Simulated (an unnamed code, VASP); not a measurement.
## Ga2Sb2CO in VASP and in the unnamed code

```xyz
6
Lattice="4.3344 0.0000 0.0000 -2.1672 3.7537 0.0000 0.0000 0.0000 23.3197" Properties=species:S:1:pos:R:3 pbc="T T T"
Sb    0.0000    0.0000    4.0000
Sb    0.0000    2.5025    7.6992
Ga    0.0000    2.5025    4.8848
Ga    2.1672    1.2512    8.4697
O     1.2040    2.9195   12.1697
C     1.2040    2.9195   13.3197
```

Alike in both runs: task single point; functional PBE; dispersion D3(BJ); k mesh 6 × 6 × 1; occupations gaussian, width 0.1 eV; no spin polarisation.

```csv
,VASP,unnamed code
version,VASP 6.6.1,unnamed code
potentials or method,"VASP PAW PBE potentials, release 64 (Sb, Ga_d, O, C)","scalar-relativistic, plane waves, PAW"
plane-wave cutoff (eV),520,420
valence electrons in the cell,46,66
```

The unnamed code gave:

| Item | Value |
| --- | --- |
| gap on the k mesh at the Fermi level (eV) | 0.04 |
| least direct gap on the mesh (eV) | 0.15 |
| rms of the force components (eV/Å) | 0.507 |

Task: Estimate VASP's values.

Result: gap on the k mesh at the Fermi level (eV): 0.04; least direct gap on the mesh (eV): 0.14; rms of the force components (eV/Å): 0.239.

One of these differences is far larger than is usual between the two programs; its cause wasn't traced. VASP's potentials hold 46 valence electrons a cell and the unnamed code's 66, so a difference there can come from the potentials and not from the codes.

Spin-orbit coupling is off throughout. Noted on VASP's run: the standard files for N, O and F lose accuracy on very short bonds.

Run times:

- unnamed code: 31 s of wall time on 1 thread of an Arm Neoverse V2, started by `dft run input.yaml --threads 1 --pin off --max-ram 3072MiB --backend cpu --events-out ev --progress --plain --runs-dir out`.

Each run was timed once on a shared host, so it is rough. A run may also have computed things that aren't shown. The unnamed code was a development build. These times show the scale of the cost.
